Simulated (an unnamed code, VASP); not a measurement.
# ScIr: VASP beside the unnamed code

Contents of INCAR:

```
SYSTEM = ScIr
  PREC = Accurate
  ENCUT = 520
  EDIFF = 1E-6
  ISMEAR = -1
  SIGMA = 0.05
  LREAL = .FALSE.
  LASPH = .TRUE.
  NELM = 80
  ALGO = Normal
  ISIF = 2
  LWAVE = .FALSE.
  LCHARG = .FALSE.
  NBANDS = 17
```

The input KPOINTS:

```
Automatic mesh
0
G
  9 9 9
  0 0 0
```

POSCAR

```
ScIr
1.0
    3.2060000000      0.0000000000      0.0000000000
    0.0000000000      3.2060000000      0.0000000000
    0.0000000000      0.0000000000      3.2060000000
Sc Ir
1 1
Direct
    0.4250000000      0.4250000000      0.4250000000
    0.0750000000      0.0750000000      0.0750000000
```

Input for the unnamed code:

```yaml
crystal:
  lattice:
    - [3.206, 0.0, 0.0]
    - [0.0, 3.206, 0.0]
    - [0.0, 0.0, 3.206]
  atoms:
    - { symbol: Sc, position: [0.425, 0.425, 0.425] }
    - { symbol: Ir, position: [0.075, 0.075, 0.075] }
kpoints:
  mp_grid: { grid: [9, 9, 9] }
scf:
  occupations: { method: fermi_dirac, width: 0.05 }
hamiltonian:
  xc: lda
  pseudopotentials: { kind: paw }
output:
  forces: true
  stress: true
  eigenvalues: true
  populations: true
```

Change from the starting cell: shortest bond scaled by 0.7, PAW files.

Alike in both runs: task single point; functional LDA; k mesh 9 × 9 × 9; occupations fermi-dirac, width 0.05 eV; no spin polarisation.

|  | VASP | unnamed code |
| --- | --- | --- |
| version | VASP 6.6.1 | unnamed code |
| potentials or method | VASP PAW LDA potentials, release 64 (Sc_sv, Ir) | PAW with the unnamed code's default frozen-core files, scalar-relativistic |
| plane-wave cutoff (eV) | 520 | 420 |
| valence electrons in the cell | 20 | 28 |

VASP gave:

- pressure (GPa): 43.3
- traceless stress, the component that is largest in VASP (GPa): 27.44
- rms of the force components (eV/Å): 6.971

Estimate the unnamed code's values.

pressure (GPa): 38.5; traceless stress, the component that is largest in VASP (GPa): 23.25; rms of the force components (eV/Å): 6.179.

LDA's correlation is that of Perdew and Zunger in VASP and of Perdew and Wang (1992) in the unnamed code. Atom by atom the forces differ by 0.792 eV/Å (rms over components). The pressures are high and differ by over a tenth, so treat them with care. VASP's potentials hold 20 valence electrons a cell and the unnamed code's 28, so a difference there can come from the potentials and not from the codes.

Neither program's run includes spin-orbit coupling.

Time and hardware:

- unnamed code: 6.3 s of wall time on 1 thread of an Arm Neoverse V1, started by `dft run input.yaml --threads 1 --pin off --max-ram 2048MiB --backend cpu --events-out ev --progress --plain --runs-dir out`.

Each time is that of a single run on a host shared with other jobs, which can slow it. A time includes anything else that the run computed. The unnamed code was a development build.
